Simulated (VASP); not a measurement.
The system is PbSe.

```
Pb Se
1.0
     0.00000    2.90730    3.06969
     2.90730    0.00000    3.06969
     2.90730    2.90730    0.00000
Pb Se
1 1
Direct
  0.00000 0.00000 0.00000
  0.50000 0.50000 0.50000
```

This cell differs from its parent crystal: biaxial xy strain -5.3%.

Base run:

```yaml
Program: VASP 6.6.1
Functional: PBE
Potentials_or_basis: VASP PAW PBE potentials, release 64 (Pb_d, Se)
Cutoff: 500 eV
k_mesh: 8 × 8 × 8
Occupations: fermi-dirac, width 0.02 eV
Spin: no spin polarisation
```

Its results: band gap on the k mesh 0.19 eV; pressure 9.8 GPa.

Problem. The run is repeated on the same cell with these changes: functional from PBE to r2SCAN; cutoff from 500 eV to 550 eV. What comes out?

Solution. Band gap on the k mesh 0.07 eV; pressure 9.3 GPa.

Caveats: the stress differs along the axes, from 3 to 13 GPa; spin-orbit coupling is left out, which moves the levels of the heavy elements; the PAW data sets were made with another functional, which shifts forces and pressure a little (at least some runs).

A k mesh can miss the band edges.

Wall-clock times with 2 atoms in the input: PBE single point, 31 s; r2SCAN single point, 2.7 min. They ran on one MPI rank of AMD EPYC 7R13 (Zen 3). Launch command: `mpirun -np 1 vasp_std > vasp.out`. The times give a sense of scale, and aren't a controlled comparison. The hosts were shared with other jobs.
